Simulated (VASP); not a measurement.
# MgCdF4 (P-6m2) in VASP: further runs

Runs on MgCdF4. Level: PBE. Tasks: relaxation of cell and atoms, single point.

Everything below comes from runs of VASP 6.6.1. Logs are shortened: lines on timing, memory, paths and dates and some standing lists are left out, and cuts for length are marked.

### 1 The cell of the first run

Symmetry: P-6m2, No. 187, hexagonal system. Conventional cell: a = 4.967 Å, b = 4.967 Å, c = 4.071 Å, α = 90.00°, β = 90.00°, γ = 120.00°. Mg (site symmetry -6m2) has 3 Cd at 2.87 Å and 15 F at 2.87 to 3.21 Å within 3.8 Å. Within 3.3 Å of Cd (site symmetry -6m2) lie 9 F at 2.49 to 2.87 Å and 3 Mg at 2.87 Å. Within 3.3 Å of F (site symmetry -6m2) lie 6 F at 2.49 Å and 3 Cd at 2.87 Å and 3 Mg at 2.87 Å. F (site symmetry mm2) has 6 F at 2.48 to 2.49 Å and 2 Cd at 2.49 Å and 4 Mg at 3.21 Å within 3.3 Å.

The cell was generated, and may not be a known phase.

### 2 Relaxation of cell and atoms, PBE

Input file INCAR:

```
  PREC = Accurate
  ENCUT = 600
  EDIFF = 1E-6
  ISMEAR = 0
  SIGMA = 0.1
  LREAL = False
  LASPH = True
  NELM = 100
  ALGO = Normal
  ISIF = 3
  LWAVE = False
  LCHARG = False
  GGA = PE
  IBRION = 2
  NSW = 90
  EDIFFG = -0.04
```

Input file KPOINTS:

```
Automatic mesh
0
Gamma
  6 6 4
```

Input file POSCAR:

```
MgCdF4
1.0
    4.9670469400      0.0000000000      0.0000000000
   -2.4835234700      4.3015888300      0.0000000000
    0.0000000000      0.0000000000      4.0712481300
Mg Cd F
1 1 4
Direct
    0.0000000000      0.0000000000      0.0000000000
    0.3333333300      0.6666666700      0.0000000000
    0.6666666700      0.3333333300      0.0000000000
    0.9995070100      0.4997535000      0.5000000000
    0.5002465000      0.4997535000      0.5000000000
    0.5002465000      0.0004929900      0.5000000000
```

Potentials or basis: VASP PAW PBE potentials, release 64 (Mg, Cd, F).

Started as:

```
> cat potpaw_PBE.64/Mg/POTCAR potpaw_PBE.64/Cd/POTCAR potpaw_PBE.64/F/POTCAR > POTCAR
> mpirun -np 1 vasp_std > vasp.out
```

OUTCAR:

```text
PREC = Accurate
   ENCUT = 600
   EDIFF = 1E-6
   ISMEAR = 0
   LREAL = False
   LASPH = True
   NELM = 100
   ISIF = 3
   GGA = PE
   IBRION = 2
   NSW = 90
   EDIFFG = -0.04

 ion  position               nearest neighbor table
   1  0.000  0.000  0.000-   2 2.87   2 2.87   2 2.87
   2  0.333  0.667  0.000-   6 2.49   6 2.49   4 2.49   4 2.49   5 2.49   5 2.49   1 2.87   1 2.87
                             1 2.87
   3  0.667  0.333  0.000-
   4  1.000  0.500  0.500-   2 2.49   2 2.49
   5  0.500  0.500  0.500-   2 2.49   2 2.49
   6  0.500  0.000  0.500-   2 2.49   2 2.49

  LATTYP: Found a hexagonal cell.
 ALAT       =     4.9670469400
 C/A-ratio  =     0.8196516319

  Lattice vectors:

 A1 = (   4.9670469400,   0.0000000000,   0.0000000000)
 A2 = (  -2.4835234700,   4.3015888300,   0.0000000000)
 A3 = (   0.0000000000,   0.0000000000,   4.0712481300)

Analysis of symmetry for initial positions (statically):
=====================================================================
 Subroutine PRICEL returns:
 Original cell was already a primitive cell.

 Routine SETGRP: Setting up the symmetry group for a
 hexagonal supercell.

 Subroutine GETGRP returns: Found 12 space group operations
 (whereof 12 operations were pure point group operations)
 out of a pool of 24 trial point group operations.

The static configuration has the point symmetry D_3h.

Analysis of symmetry for dynamics (positions and initial velocities):
=====================================================================
 Subroutine PRICEL returns:
 Original cell was already a primitive cell.

 Routine SETGRP: Setting up the symmetry group for a
 hexagonal supercell.

 Subroutine GETGRP returns: Found 12 space group operations
 (whereof 12 operations were pure point group operations)
 out of a pool of 24 trial point group operations.

The dynamic configuration has the point symmetry D_3h.

 Subroutine INISYM returns: Found 12 space group operations
 (whereof 12 operations are pure point group operations),
 and found     1 'primitive' translations

----------------------------------------------------------------------------------------

                                     Primitive cell

  volume of cell :      86.9871

  direct lattice vectors                    reciprocal lattice vectors
     4.967046940  0.000000000  0.000000000     0.201326867  0.116236121  0.000000000
    -2.483523470  4.301588830  0.000000000     0.000000000  0.232472242  0.000000000
     0.000000000  0.000000000  4.071248130     0.000000000  0.000000000  0.245624921

[... 71 lines left out ...]
   total plane-waves  NPLWV =  57600
   dimension x,y,z NGX =    40 NGY =   40 NGZ =   36
   dimension x,y,z NGXF=    80 NGYF=   80 NGZF=   72
   ions per type =               1   1   4
   NGX,Y,Z   is equivalent  to a cutoff of  13.39, 13.39, 14.70 a.u.
   NGXF,Y,Z  is equivalent  to a cutoff of  26.78, 26.78, 29.40 a.u.
 SYSTEM =  unknown system
   PREC   = accura    normal or accurate (medium, high low for compatibility)
   ISTART =      0    job   : 0-new  1-cont  2-samecut
   ICHARG =      2    charge: 1-file 2-atom 10-const
   ISPIN  =      1    spin polarized calculation?
   LNONCOLLINEAR =      F non collinear calculations
   LSORBIT =      F    spin-orbit coupling
   LASPH  =      T    aspherical Exc in radial PAW
   ENCUT  =  600.0 eV  44.10 Ry    6.64 a.u.   9.92  9.92  8.13*2*pi/ulx,y,z
   NELM   =    100;   NELMIN=  2; NELMDL= -5     # of ELM steps
   EDIFF  = 0.1E-05   stopping-criterion for ELM
   LREAL  =      F    real-space projection
   EDIFFG = -.4E-01   stopping-criterion for IOM
   NSW    =     90    number of steps for IOM
   IBRION =      2    ionic relax: 0-MD 1-quasi-New 2-CG
   NFREE  =      1    steps in history (QN), initial steepest desc. (CG)
   ISIF   =      3    stress and relaxation
   ISYM   =      2    0-nonsym 1-usesym 2-fastsym
   POTIM  = 0.5000    time-step for ionic-motion
   TEBEG  =    0.0;   TEEND  =   0.0 temperature during run
   PSTRESS=    0.0 pullay stress
   NELECT =      42.0000    total number of electrons
   NUPDOWN=      -1.0000    fix difference up-down
   EMIN   =  10.00;   EMAX   =-10.00  energy-range for DOS
   EFERMI =   0.00;   METHOD = LEGACY
   ISMEAR =     0;   SIGMA  =   0.10  broadening in eV -4-tet -1-fermi 0-gaus
   EFERMI_NEDOS =   21; number of points for ismear=-14 and -15
   IALGO  =     38    algorithm
   IMIX   =      4    mixing-type and parameters
     AMIX     =   0.40;   BMIX     =  1.00
     AMIX_MAG =   1.60;   BMIX_MAG =  1.00
  volume/ion in A,a.u.               =      14.50        97.84
  Fermi-wavevector in a.u.,A,eV,Ry     =   1.284319  2.427012 22.442485  1.649476
  Thomas-Fermi vector in A             =   2.416520
   LORBIT       =      0    0 simple, 1 ext, 2 COOP (PROOUT), +10 PAW based schemes
   GGA     = PE    functional components
   LHFCALC =     F    Hartree Fock is set to
   AEXX    =    0.0000 exact exchange contribution
   IVDW    =     0    specifies the selected vdW correction
   LEPSILON=     F    determine dielectric tensor
   LRPA    =     F    only Hartree local field effects (RPA)
 conjugate gradient relaxation of ions
 non-spin polarized calculation
 Gauss-broadening in eV      SIGMA  =   0.10
  energy-cutoff  :      600.00
  volume of cell :       86.99
 maximum number of plane-waves:      2928
 NGX is ok and might be reduce to    40

--------------------------------------- Ionic step        1  -------------------------------------------

 number of electron      42.0000014 magnetization

 Free energy of the ion-electron system (eV)
  ---------------------------------------------------
  ext. energy  EPLUGINS =         0.00000000
  ---------------------------------------------------
  free energy    TOTEN  =       -16.10807813 eV

  energy without entropy =      -16.09608511  energy(sigma->0) =      -16.10208162

 E-fermi :  -0.0204     XC(G=0):  -9.4941

 val. band max:       -0.0632393349   @ k =   0.0000   0.0000   0.5000
 cond. band min:       0.1390586950   @ k =   0.1667   0.1667   0.0000
 fundamental gap:      0.2022980299
 Fermi energy:        -0.0204400344

 k-point     1 :       0.0000    0.0000    0.0000
  band No.  band energies     occupation
      1     -21.1934      2.00000
      2     -20.1497      2.00000
      3     -20.1005      2.00000
      4     -20.1005      2.00000
      5      -7.9352      2.00000
      6      -7.9352      2.00000
[... 856 lines left out ...]
--------------------------------------- Ionic step        8  -------------------------------------------

 number of electron      42.0000019 magnetization

 Free energy of the ion-electron system (eV)
  ---------------------------------------------------
  ext. energy  EPLUGINS =         0.00000000
  ---------------------------------------------------
  free energy    TOTEN  =       -16.75630842 eV

  energy without entropy =      -16.74546522  energy(sigma->0) =      -16.75088682

 E-fermi :   0.5476     XC(G=0):  -9.6647

 val. band max:        0.4985529501   @ k =   0.1667   0.1667   0.0000
 cond. band min:       0.5535712123   @ k =   0.5000   0.0000   0.5000
 fundamental gap:      0.0550182623
 Fermi energy:         0.5475692783

 k-point     1 :       0.0000    0.0000    0.0000
  band No.  band energies     occupation
      1     -21.3410      2.00000
      2     -20.3717      2.00000
      3     -20.3717      2.00000
      4     -19.3623      2.00000
      5      -6.9677      2.00000
      6      -6.9209      2.00000
[... 610 lines left out ...]
  FREE ENERGIE OF THE ION-ELECTRON SYSTEM (eV)
  ---------------------------------------------------
  free  energy   TOTEN  =       -16.7563084246 eV

  energy  without entropy=      -16.7454652162  energy(sigma->0) =      -16.75088682

 reached required accuracy - stopping structural energy minimisation
```

OSZICAR:

```text
N       E                     dE             d eps       ncg     rms          rms(c)
DAV:   1     0.355008057051E+03    0.35501E+03   -0.25361E+04  1074   0.179E+03
DAV:   2    -0.827472439839E+00   -0.35584E+03   -0.34485E+03  1291   0.403E+02
DAV:   3    -0.235238173032E+02   -0.22696E+02   -0.22642E+02  1092   0.111E+02
[... 83 lines left out ...]
DAV:   5    -0.167563447343E+02    0.12005E-03   -0.56604E-04  1051   0.200E-01    0.942E-02
DAV:   6    -0.167563151264E+02    0.29608E-04   -0.10088E-04  1119   0.857E-02    0.187E-02
DAV:   7    -0.167563098606E+02    0.52658E-05   -0.36522E-05  1173   0.561E-02    0.685E-03
DAV:   8    -0.167563087025E+02    0.11581E-05   -0.33217E-06   616   0.162E-02    0.165E-03
DAV:   9    -0.167563084246E+02    0.27793E-06   -0.35907E-07   525   0.534E-03
   8 F= -.16756308E+02 E0= -.16750887E+02  d E =-.364676E-02
```

Wall time 7.7 min (1 thread of AMD EPYC (Zen 3), shared host); peak memory 0.24 GiB.

Results:

- Free energy: -16.7563 eV
- Relaxed volume: 13.89 Å³/atom
- Relaxed cell: a = 5.149 Å, b = 5.149 Å, c = 3.628 Å, α = 90.00°, β = 90.00°, γ = 120.00°
- Space group after relaxing (to 0.1 Å): P-6m2 (No. 187)
- Energy gained by relaxing: 108.0 meV/atom
- Ionic steps: 8
- Pressure after relaxing: 0.0 GPa
- Largest force after relaxing: 0.014 eV/Å
- Band gap on the k mesh: zero (bands 21 and 22 overlap by 0.59 eV)

Forces in eV/Å, atoms in the order of the input:
```
Mg   0.000  0.000  0.000
Cd   0.000  0.000  0.000
F    0.000  0.000  0.000
F    0.012  0.007  0.000
F   -0.012  0.007  0.000
F    0.000 -0.014  0.000
```

The path:
| step | energy change (eV) | largest force (eV/Å) | pressure (GPa) | volume (Å³) |
| --- | --- | --- | --- | --- |
| 1 | 0.0000 | 0.7996 | -6.00 | 86.99 |
| 2 | -0.5280 | 0.2780 | -0.16 | 80.19 |
| 3 | -0.5679 | 0.0579 | 2.52 | 78.26 |
| 4 | -0.5680 | 0.0355 | 2.79 | 78.08 |
| 5 | -0.6214 | 0.0941 | 1.54 | 80.14 |
| 6 | -0.6435 | 0.1529 | 0.48 | 82.28 |
| 7 | -0.6446 | 0.1679 | 0.24 | 82.84 |
| 8 | -0.6482 | 0.0136 | 0.04 | 83.31 |

Final structure:
```yaml
crystal:
  lattice:
    - [5.14907, 0.00000, 0.00000]
    - [-2.57453, 4.45922, 0.00000]
    - [0.00000, 0.00000, 3.62849]
  atoms:
    - { symbol: Mg, position: [0.00000, 0.00000, 0.00000] }
    - { symbol: Cd, position: [0.33333, 0.66667, 0.00000] }
    - { symbol: F, position: [0.66667, 0.33333, 0.00000] }
    - { symbol: F, position: [0.01701, 0.50851, 0.50000] }
    - { symbol: F, position: [0.49149, 0.50851, 0.50000] }
    - { symbol: F, position: [0.49149, 0.98299, 0.50000] }
```

Levels at points of the mesh, in eV from the Fermi level:
```
           k point  band 18  band 19  band 20  band 21  band 22  band 23  band 24  band 25
(0.00, 0.00, 0.00)    -1.56    -1.38    -0.83    -0.83    -0.54     4.51     4.93     4.93
(0.50, 0.00, 0.00)    -1.67    -1.61    -0.83    -0.22     0.66     2.04     4.71     6.53
(0.00, 0.00, 0.50)    -1.07    -0.90    -0.90    -0.64     1.58     2.55     4.97     4.97
(0.50, 0.00, 0.50)    -1.18    -0.97    -0.96     0.01     1.56     3.66     3.71     5.18
```

Caveat: the k points lie up to 0.43 Å⁻¹ apart in the final cell, too coarse for converged energies and pressures of a metal.

### 3 Single point, PBE

This run uses another cell than the first one, of 13.94 Å³/atom.

Input file INCAR:

```
SYSTEM = MgCdF4
ALGO = Normal
EDIFF = 1E-6
ENCUT = 520
GGA = PE
ISIF = 2
ISMEAR = 0
LASPH = .TRUE.
LCHARG = .FALSE.
LREAL = .FALSE.
LWAVE = .FALSE.
NBANDS = 30
NELM = 80
PREC = Accurate
SIGMA = 0.1
```

Input file KPOINTS:

```
k-points
0
G
  12 12 10
  0 0 0
```

Input file POSCAR:

```
MgCdF4
1.0
    5.1706237940      0.0000000000      0.0000000000
   -2.5853118970      4.4778915590      0.0000000000
    0.0000000000      0.0000000000      3.6135248601
Mg Cd F
1 1 4
Direct
    0.0000000000      0.0000000000      0.0000000000
    0.3333333333      0.6666666667      0.0000000000
    0.6666666667      0.3333333333      0.0000000000
    0.0187032946      0.5093516473      0.5000000000
    0.4906483527      0.5093516473      0.5000000000
    0.4906483527      0.9812967054      0.5000000000
```

Potentials or basis: VASP PAW PBE potentials, release 64 (Mg, Cd, F).

Started as:

```
> cat potpaw_PBE.64/Mg/POTCAR potpaw_PBE.64/Cd/POTCAR potpaw_PBE.64/F/POTCAR > POTCAR
> mpirun -np 1 vasp_std > vasp.out
```

Wall time 6.4 min (1 thread of AMD EPYC (Zen 3), shared host); peak memory 0.36 GiB.

The run converged. Its results:

| Item | Value |
| --- | --- |
| Free energy | -16.7366 eV |
| Pressure | 0.3 GPa |
| Largest force | 0.068 eV/Å |
| Band gap on the k mesh | zero (bands 21 and 22 overlap by 0.61 eV) |

Forces in eV/Å, atoms in the order of the input:
```
Mg   0.000  0.000  0.000
Cd   0.000  0.000  0.000
F    0.000  0.000  0.000
F   -0.059 -0.034  0.000
F    0.059 -0.034  0.000
F    0.000  0.068  0.000
```

Stress tensor (GPa, compression positive):
```
0.06 0.00 0.00
0.00 0.06 0.00
0.00 0.00 0.65
```

Levels at points of the mesh, in eV from the Fermi level:
| k point | band 19 | band 20 | band 21 | band 22 | band 23 | band 24 |
| --- | --- | --- | --- | --- | --- | --- |
| (0.00, 0.00, 0.00) | -1.37 | -0.82 | -0.82 | -0.52 | 4.52 | 4.95 |
| (0.50, 0.00, 0.00) | -1.60 | -0.81 | -0.21 | 0.64 | 2.09 | 4.71 |
| (0.00, 0.00, 0.50) | -0.91 | -0.91 | -0.61 | 1.62 | 2.52 | 5.01 |
| (0.50, 0.00, 0.50) | -0.97 | -0.93 | 0.04 | 1.58 | 3.61 | 3.79 |

### 4 Relaxation of cell and atoms, PBE

This run uses another cell than the first one, of 13.89 Å³/atom.

Input file INCAR:

```
SYSTEM = MgCdF4
PREC = Accurate ; ENCUT = 600
EDIFF = 1E-6 ; ISMEAR = 0
SIGMA = 0.1 ; LREAL = .FALSE.
LASPH = .TRUE. ; NELM = 60
ALGO = Normal ; ISIF = 3
LWAVE = .FALSE. ; LCHARG = .FALSE.
GGA = PE ; IBRION = 2
NSW = 90 ; EDIFFG = -0.04
```

Input file KPOINTS:

```
regular mesh
0
G
  6 6 6
  0 0 0
```

Input file POSCAR:

```
MgCdF4
1.0
    5.1573314206      0.0000000000      0.0000000000
   -2.5786657103      4.4663800260      0.0000000000
    0.0000000000      0.0000000000      3.6167601911
Mg Cd F
1 1 4
Direct
    0.0000000000      0.0000000000      0.0000000000
    0.3333333333      0.6666666667      0.0000000000
    0.6666666667      0.3333333333      0.0000000000
    0.0183265352      0.5091632676      0.5000000000
    0.4908367324      0.5091632676      0.5000000000
    0.4908367324      0.9816734648      0.5000000000
```

Started as:

```
> cat potpaw_PBE.64/Mg/POTCAR potpaw_PBE.64/Cd/POTCAR potpaw_PBE.64/F/POTCAR > POTCAR
> mpirun -np 1 vasp_std > vasp.out
```

It took 2.7 min on 1 thread of AMD EPYC (Zen 3), shared host; peak memory 0.24 GiB.

Results (log left out):

* Free energy: -16.7399 eV
* Relaxed volume: 13.94 Å³/atom
* Relaxed cell: a = 5.161 Å, b = 5.161 Å, c = 3.625 Å, α = 90.00°, β = 90.00°, γ = 120.00°
* Space group after relaxing (to 0.1 Å): P-6m2 (No. 187)
* Energy gained by relaxing: 0.1 meV/atom
* Ionic steps: 2
* Pressure after relaxing: -0.1 GPa
* Largest force after relaxing: 0.003 eV/Å
* Band gap on the k mesh: zero (bands 21 and 22 overlap by 0.60 eV)

Forces in eV/Å, atoms in the order of the input:
```
Mg   0.000  0.000  0.000
Cd   0.000  0.000  0.000
F    0.000  0.000  0.000
F   -0.003 -0.002  0.000
F    0.003 -0.002  0.000
F    0.000  0.003  0.000
```

Stress tensor (GPa, compression positive):
```
-0.10  0.00  0.00
 0.00 -0.10  0.00
 0.00  0.00 -0.01
```

The path:
```csv
step,energy change (eV),largest force (eV/Å),pressure (GPa),volume (Å³)
1,0.0000,0.0656,0.31,83.31
2,-0.0007,0.0033,-0.07,83.63
```

Final structure:
```
Mg Cd F
1.0
     5.16119    0.00000    0.00000
    -2.58059    4.46972    0.00000
     0.00000    0.00000    3.62527
Mg Cd F
1 1 4
Direct
  0.00000 0.00000 0.00000
  0.33333 0.66667 0.00000
  0.66667 0.33333 0.00000
  0.01762 0.50881 0.50000
  0.49119 0.50881 0.50000
  0.49119 0.98238 0.50000
```

Levels at points of the mesh, in eV from the Fermi level:
```tsv
k point	band 19	band 20	band 21	band 22	band 23	band 24
(0.00, 0.00, 0.00)	-1.36	-0.81	-0.81	-0.51	4.52	4.95
(0.50, 0.00, 0.00)	-1.58	-0.80	-0.20	0.67	2.07	4.72
(0.00, 0.00, 0.50)	-0.88	-0.88	-0.60	1.61	2.56	5.00
(0.50, 0.00, 0.50)	-0.95	-0.93	0.04	1.58	3.66	3.75
```

### 5 Overview

```tsv
task	cell	k mesh	cutoff (eV)	gap on the mesh (eV)	pressure (GPa)	relaxed volume (Å³/atom)	largest force (eV/Å)
relaxation of cell and atoms	relaxed from a = 4.967, b = 4.967, c = 4.071 Å, angles 90.0, 90.0, 120.0°, 6 atoms, atomic positions A	6 × 6 × 4	600	none	0.0	13.89	0.01
single point	a = 5.171, b = 5.171, c = 3.614 Å, angles 90.0, 90.0, 120.0°, 6 atoms, atomic positions B	12 × 12 × 10	520	none	0.3	-	0.07
relaxation of cell and atoms	relaxed from a = 5.157, b = 5.157, c = 3.617 Å, angles 90.0, 90.0, 120.0°, 6 atoms, atomic positions C	6 × 6 × 6	600	none	-0.1	13.94	-
```

Alike in all rows: level PBE; potentials or basis VASP PAW PBE potentials, release 64 (Mg, Cd, F); no spin polarisation; smearing gaussian 0.1 eV.

Caveats: some runs use coarse meshes.

Absolute energies hang on the potentials; compare differences alone.

The gap in the log of VASP goes by the Fermi energy; the results here count the filled bands.